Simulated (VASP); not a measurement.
# GdN (Pm-3m) in VASP: a series of runs

GdN is run at these levels: LDA+U; tasks: single point.

Program: VASP 6.6.1. These are calculated values, not measurements. Logs are shortened: lines on timing, memory, paths and dates and some standing lists are left out, and cuts for length are marked.

### 1 The cell of the first run

The structure is cubic, space group Pm-3m (No. 221). The conventional cell has a = 2.994 Å, b = 2.994 Å, c = 2.994 Å, α = 90.00°, β = 90.00°, γ = 90.00°. Gd (site symmetry m-3m) has 8 N at 2.59 Å and 6 Gd at 2.99 Å within 3.4 Å. Within 3.4 Å of N (site symmetry m-3m) lie 8 Gd at 2.59 Å and 6 N at 2.99 Å.

### 2 Single point, LDA+U, collinear spin

INCAR

```
SYSTEM = GdN
PREC     = Accurate       ! precision mode
ENCUT    = 600            ! plane-wave cutoff, eV
EDIFF    = 1E-6           ! SCF threshold, eV
ISMEAR   = 0              ! smearing method
SIGMA    = 0.05           ! smearing width, eV
LREAL    = .False.        ! projectors in reciprocal space
LASPH    = .True.         ! aspherical terms in the spheres
NELM     = 200            ! most SCF steps
ALGO     = Normal         ! electronic algorithm
ISIF     = 2              ! what is computed and relaxed
LWAVE    = .False.        ! write WAVECAR
LCHARG   = .False.        ! write CHGCAR
ISPIN    = 2              ! spin polarisation
MAGMOM   = 7.32 -0.37     ! initial moments
LORBIT   = 11             ! projections on sites
NUPDOWN  = 6.3            ! fixed moment
LMAXMIX  = 6              ! l up to which the mixer works
LDAU     = .True.         ! DFT+U
LDAUTYPE = 2            
LDAUL    = 3 -1           ! shell
LDAUU    = 1 0            ! U, eV
LDAUJ    = 0 0          
LDAUPRINT= 1            
GGA      = CA             ! functional
NBANDS   = 22             ! bands
GGA_COMPAT= .False.
```

KPOINTS

```
Automatic mesh
0
Gamma
  6 6 6
  0 0 0
```

POSCAR

```
GdN
1.0
    2.9935546500      0.0000000000      0.0000000000
    0.0000000000      2.9935546500      0.0000000000
    0.0000000000      0.0000000000      2.9935546500
Gd N
1 1
Direct
    0.0000000000      0.0000000000      0.0000000000
    0.5000000000      0.5000000000      0.5000000000
```

Potentials or basis: VASP PAW PBE potentials, release 64 (Gd, N).

Launch:

```bash
cat potpaw_PBE.64/Gd/POTCAR potpaw_PBE.64/N/POTCAR > POTCAR
mpirun -np 1 vasp_std > vasp.out
```

OUTCAR:

```text
SYSTEM = GdN
   PREC = Accurate
   ENCUT = 600
   EDIFF = 1E-6
   ISMEAR = 0
   LREAL = .False.
   LASPH = .True.
   NELM = 200
   ISIF = 2
   ISPIN = 2
   LORBIT = 11
   NUPDOWN = 6.3
   GGA = CA

 ion  position               nearest neighbor table
   1  0.000  0.000  0.000-   2 2.59   2 2.59   2 2.59   2 2.59   2 2.59   2 2.59   2 2.59   2 2.59

   2  0.500  0.500  0.500-   1 2.59   1 2.59   1 2.59   1 2.59   1 2.59   1 2.59   1 2.59   1 2.59

  LATTYP: Found a simple cubic cell.
 ALAT       =     2.9935546500

  Lattice vectors:

 A1 = (   2.9935546500,   0.0000000000,   0.0000000000)
 A2 = (   0.0000000000,   2.9935546500,   0.0000000000)
 A3 = (   0.0000000000,   0.0000000000,   2.9935546500)

Analysis of symmetry for initial positions (statically):
=====================================================================
 Subroutine PRICEL returns:
 Original cell was already a primitive cell.

 Routine SETGRP: Setting up the symmetry group for a
 simple cubic supercell.

 Subroutine GETGRP returns: Found 48 space group operations
 (whereof 48 operations were pure point group operations)
 out of a pool of 48 trial point group operations.

The static configuration has the point symmetry O_h .

Analysis of symmetry for dynamics (positions and initial velocities):
=====================================================================
 Subroutine PRICEL returns:
 Original cell was already a primitive cell.

 Routine SETGRP: Setting up the symmetry group for a
 simple cubic supercell.

 Subroutine GETGRP returns: Found 48 space group operations
 (whereof 48 operations were pure point group operations)
 out of a pool of 48 trial point group operations.

The dynamic configuration has the point symmetry O_h .

Analysis of structural, dynamic, and magnetic symmetry:
=====================================================================
 Subroutine PRICEL returns:
 Original cell was already a primitive cell.

 Routine SETGRP: Setting up the symmetry group for a
 simple cubic supercell.

[... 178 lines left out ...]
  o =  0.9811  v = -0.0253 -0.0000 -0.0196 -0.0811 -0.6100 -0.0000  0.7876  0.0000  0.0000  0.0000  0.0000  0.0000  0.0000  0.0000      0.0000  0.0000  0.0000  0.0000  0.0000  0.0000  0.0000  0.0000  0.0000  0.0000  0.0000  0.0000  0.0000  0.0000
  o =  0.9886  v =  0.6124  0.0000 -0.7906  0.0000 -0.0000 -0.0000 -0.0000  0.0000  0.0000  0.0000  0.0000  0.0000  0.0000  0.0000      0.0000  0.0000  0.0000  0.0000  0.0000  0.0000  0.0000  0.0000  0.0000  0.0000  0.0000  0.0000  0.0000  0.0000
  o =  0.9886  v = -0.0000 -0.0000  0.0000  0.0000 -0.7897  0.0459 -0.6117  0.0000  0.0000  0.0000  0.0000  0.0000  0.0000  0.0000      0.0000  0.0000  0.0000  0.0000  0.0000  0.0000  0.0000  0.0000  0.0000  0.0000  0.0000  0.0000  0.0000  0.0000
  o =  0.9886  v =  0.0000  0.0000  0.0000 -0.0000  0.0363  0.9989  0.0281  0.0000  0.0000  0.0000  0.0000  0.0000  0.0000  0.0000      0.0000  0.0000  0.0000  0.0000  0.0000  0.0000  0.0000  0.0000  0.0000  0.0000  0.0000  0.0000  0.0000  0.0000

 number of electron      22.9999995 magnetization       6.2999962

 Free energy of the ion-electron system (eV)
  ---------------------------------------------------
  ext. energy  EPLUGINS =         0.00000000
  ---------------------------------------------------
  free energy    TOTEN  =       -22.28698640 eV

  energy without entropy =      -22.28396183  energy(sigma->0) =      -22.28547411

 E-fermi :   6.2039     XC(G=0): -12.8715

 val. band max:        6.1394197430   @ k =   0.1667   0.1667   0.0000
 cond. band min:       4.3664143110   @ k =   0.1667   0.0000   0.0000
 fundamental gap:     -1.7730054320
 Fermi energy:         4.3048199849

 spin component 1

 k-point     1 :       0.0000    0.0000    0.0000
  band No.  band energies     occupation
      1     -38.9441      1.00000
      2     -15.6758      1.00000
      3     -15.6758      1.00000
      4     -15.6758      1.00000
      5      -8.5978      1.00000
      6       1.1774      1.00000
[... 489 lines left out ...]
     21      17.2597      0.00000
     22      17.2597      0.00000
 Fermi energy:         6.2038582268

 spin component 2

 k-point     1 :       0.0000    0.0000    0.0000
  band No.  band energies     occupation
      1     -36.2959      1.00000
      2     -13.6783      1.00000
      3     -13.6783      1.00000
      4     -13.6783      1.00000
      5      -8.8528      1.00000
      6       4.3315      1.00000
[... 489 lines left out ...]
     21      18.1214      0.00000
     22      18.1214      0.00000

------------------------ aborting loop because EDIFF is reached ----------------------------------------

  FORCE on cell =-STRESS in cart. coord.  units (eV):
  Direction    XX          YY          ZZ          XY          YZ          ZX
  --------------------------------------------------------------------------------------
  -------------------------------------------------------------------------------------
  Total       -0.8417091     -0.8417091     -0.8417091      0.0000000      0.0000000     -0.0000000
  in kB      -50.2702481    -50.2702481    -50.2702481      0.0000000      0.0000000     -0.0000000
  external PRESSURE =     -50.2702481 kB  Pullay stress =       0.0000000 kB

 VOLUME and BASIS-vectors are now :
 -----------------------------------------------------------------------------
  energy-cutoff  :      600.00
  volume of cell :       26.83
      direct lattice vectors                 reciprocal lattice vectors
     2.993554650  0.000000000  0.000000000     0.334051025  0.000000000  0.000000000
     0.000000000  2.993554650  0.000000000     0.000000000  0.334051025  0.000000000
     0.000000000  0.000000000  2.993554650     0.000000000  0.000000000  0.334051025

 POSITION                                       TOTAL-FORCE (eV/Angst)
 -----------------------------------------------------------------------------------
      0.00000      0.00000      0.00000         0.000000      0.000000      0.000000
      1.49678      1.49678      1.49678         0.000000      0.000000      0.000000
 -----------------------------------------------------------------------------------
    total drift:                                0.000000      0.000000     -0.000000

  FREE ENERGIE OF THE ION-ELECTRON SYSTEM (eV)
  ---------------------------------------------------
  free  energy   TOTEN  =       -22.2869864014 eV

  energy  without entropy=      -22.2839618251  energy(sigma->0) =      -22.28547411

 total charge

# of ion       s       p       d       f       tot
--------------------------------------------------
    1        2.032   5.593   0.625   7.094  15.343
    2        1.234   2.329   0.000   0.000   3.562
--------------------------------------------------
tot          3.266   7.921   0.625   7.094  18.906

 magnetization (x)

# of ion       s       p       d       f       tot
--------------------------------------------------
    1        0.001  -0.057  -0.064   6.671   6.551
    2       -0.007  -0.235   0.000   0.000  -0.241
--------------------------------------------------
tot         -0.005  -0.292  -0.064   6.671   6.310
```

Run time: 34 s. Hardware: 1 thread of Intel Xeon (Emerald Rapids), shared host; peak memory 0.16 GiB.

What came out:

| Property | Result |
| --- | --- |
| Free energy | -22.2870 eV |
| Pressure | -5.0 GPa |
| Net moment | 6.30 μB per cell |
| Site moments | Gd +6.55; N -0.24 μB |
| Valence electrons inside the program's atomic spheres | Gd 15.34; N 3.56 |

Eigenvalues of the final occupation matrices:
| site | spin | trace | eigenvalues |
| --- | --- | --- | --- |
| site 1 f | 1 | 6.89 | 0.98 0.98 0.98 0.98 0.99 0.99 0.99 |
| site 1 f | 2 | 0.21 | 0.01 0.01 0.01 0.04 0.04 0.04 0.05 |

Caveat: the cell stands under tension; the PAW data sets were made with another functional, which shifts forces and pressure a little; spin-orbit coupling is left out, which moves the levels of the heavy elements; the total moment is fixed, so each spin has its own Fermi level and the state may be an excited one; a cell with one magnetic atom can't hold antiferromagnetic order, which such compounds often take.

### 3 Single point, LDA+U, collinear spin, zero start

INCAR

```
SYSTEM = GdN
ALGO = Normal ; EDIFF = 1E-6
ENCUT = 600 ; GGA = CA
GGA_COMPAT = .FALSE. ; ISIF = 2
ISMEAR = 0 ; ISPIN = 2
LASPH = .TRUE. ; LCHARG = .FALSE.
LDAU = .TRUE. ; LDAUJ = 0 0
LDAUL = 3 -1 ; LDAUPRINT = 1
LDAUTYPE = 2 ; LDAUU = 1 0
LMAXMIX = 6 ; LORBIT = 11
LREAL = .FALSE. ; LWAVE = .FALSE.
MAGMOM = 0 0 ; NBANDS = 22
NELM = 200 ; NUPDOWN = 0.0
PREC = Accurate ; SIGMA = 0.05
```

KPOINTS

```
k-points
0
G
  6 6 6
  0 0 0
```

POSCAR is that of step 2.

Potentials or basis: VASP PAW PBE potentials, release 64 (Gd, N).

Launch:

```bash
cat potpaw_PBE.64/Gd/POTCAR potpaw_PBE.64/N/POTCAR > POTCAR
mpirun -np 1 vasp_std > vasp.out
```

OUTCAR:

```text
SYSTEM = GdN
   EDIFF = 1E-6
   ENCUT = 600
   GGA = CA
   ISIF = 2
   ISMEAR = 0
   ISPIN = 2
   LASPH = .TRUE.
   LORBIT = 11
   LREAL = .FALSE.
   NELM = 200
   NUPDOWN = 0.0
   PREC = Accurate

 ion  position               nearest neighbor table
   1  0.000  0.000  0.000-   2 2.59   2 2.59   2 2.59   2 2.59   2 2.59   2 2.59   2 2.59   2 2.59

   2  0.500  0.500  0.500-   1 2.59   1 2.59   1 2.59   1 2.59   1 2.59   1 2.59   1 2.59   1 2.59

  LATTYP: Found a simple cubic cell.
 ALAT       =     2.9935546500

  Lattice vectors:

[... 1256 lines left out ...]

 VOLUME and BASIS-vectors are now :
 -----------------------------------------------------------------------------
  energy-cutoff  :      600.00
  volume of cell :       26.83
      direct lattice vectors                 reciprocal lattice vectors
     2.993554650  0.000000000  0.000000000     0.334051025  0.000000000  0.000000000
     0.000000000  2.993554650  0.000000000     0.000000000  0.334051025  0.000000000
     0.000000000  0.000000000  2.993554650     0.000000000  0.000000000  0.334051025

 POSITION                                       TOTAL-FORCE (eV/Angst)
 -----------------------------------------------------------------------------------
      0.00000      0.00000      0.00000         0.000000      0.000000      0.000000
      1.49678      1.49678      1.49678         0.000000      0.000000      0.000000
 -----------------------------------------------------------------------------------
    total drift:                                0.000000      0.000000     -0.000000

  FREE ENERGIE OF THE ION-ELECTRON SYSTEM (eV)
  ---------------------------------------------------
  free  energy   TOTEN  =       -14.7518304812 eV

  energy  without entropy=      -14.7302621844  energy(sigma->0) =      -14.74104633

 total charge

# of ion       s       p       d       f       tot
--------------------------------------------------
    1        2.025   5.562   0.496   7.308  15.392
    2        1.241   2.305   0.000   0.000   3.546
--------------------------------------------------
tot          3.265   7.868   0.496   7.308  18.937

 magnetization (x)

# of ion       s       p       d       f       tot
--------------------------------------------------
    1       -0.001   0.001  -0.002   0.006   0.004
    2       -0.004  -0.002   0.000   0.000  -0.005
--------------------------------------------------
tot         -0.005  -0.001  -0.002   0.006  -0.001
```

stdout:

```text
POSCAR found type information on POSCAR GdN
 POSCAR found :  2 types and       2 ions
 scaLAPACK will be used
 -----------------------------------------------------------------------------
|                                                                             |
|                                                                             |
|     You enforced a specific xc type in the INCAR file but a different       |
|     I HOPE YOU KNOW WHAT YOU ARE DOING!                                     |
|                                                                             |
 -----------------------------------------------------------------------------

 LDA part: xc-table for (Slater(with rela. corr.)+CA(PZ))
 , standard interpolation
 POSCAR, INCAR and KPOINTS ok, starting setup
 FFT: planning ... GRIDC
 FFT: planning ... GRID_SOFT
 FFT: planning ... GRID
 WAVECAR not read
 entering main loop
```

Run time: 57 s. Hardware: 1 thread of Intel Xeon (Emerald Rapids), shared host; peak memory 0.17 GiB.

Results:

```
Free energy                                           : -14.7518 eV
Pressure                                              : -14.1 GPa
Net moment                                            : 0.00 μB per cell
Valence electrons inside the program's atomic spheres : Gd 15.39; N 3.55
```

Eigenvalues of the final occupation matrices:
```
    site  spin  trace                         eigenvalues
site 1 f     1   3.66  0.17 0.27 0.27 0.27 0.89 0.89 0.89
site 1 f     2   3.66  0.22 0.22 0.22 0.68 0.68 0.68 0.93
```

Caveat: the cell stands under tension; the PAW data sets were made with another functional, which shifts forces and pressure a little; spin-orbit coupling is left out, which moves the levels of the heavy elements; the total moment is fixed, so each spin has its own Fermi level.

(Continued in part 2 of 2.)
